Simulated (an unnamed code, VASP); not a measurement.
Si4F in VASP and in the unnamed code

```
Si F
1.0
    -2.10703    2.10703    4.66708
     2.10703   -2.10703    4.66708
     2.10703    2.10703   -4.66708
Si F
4 1
Direct
  0.75000 0.25000 0.50000
  0.25000 0.75000 0.50000
  0.37770 0.37770 0.00000
  0.62230 0.62230 0.00000
  0.00000 0.00000 0.00000
```

Change from the starting cell: species swapped into the SrAl4 type (I4/mmm, No. 139).

Alike in both runs: functional PBE; k mesh 12 × 12 × 12; occupations gaussian, width 0.1 eV; no spin polarisation.

The unnamed code relaxed the structure, and its values are those at the end. VASP's run is a single point on that final structure, the one shown.

|  | VASP | unnamed code |
| --- | --- | --- |
| version | VASP 6.6.1 | unnamed code |
| potentials or method | VASP PAW PBE potentials, release 64 (Si, F) | scalar-relativistic, plane waves, PAW |
| plane-wave cutoff (eV) | 520 | 420 |
| valence electrons in the cell | 23 | 23 |

```tsv
	VASP	unnamed code	unnamed code less VASP
gap on the k mesh at the Fermi level (eV)	none	none	-
pressure (GPa)	-0.1	0.0	+0.14
```

A gap of «none» marks a metal or a gap that the smearing closes.

Time and hardware:

- unnamed code: 28 s of wall time on 1 thread of an Intel Xeon 6975P-C (Granite Rapids), started by `dft run input.yaml --threads 1 --pin off --max-ram 2560MiB --backend cpu --events-out ev --progress --plain --runs-dir out`.

Each run was timed once on a shared host, so it is rough. The unnamed code's time covers its whole relaxation, of 4 steps. The unnamed code was a development build. These times show the scale of the cost.
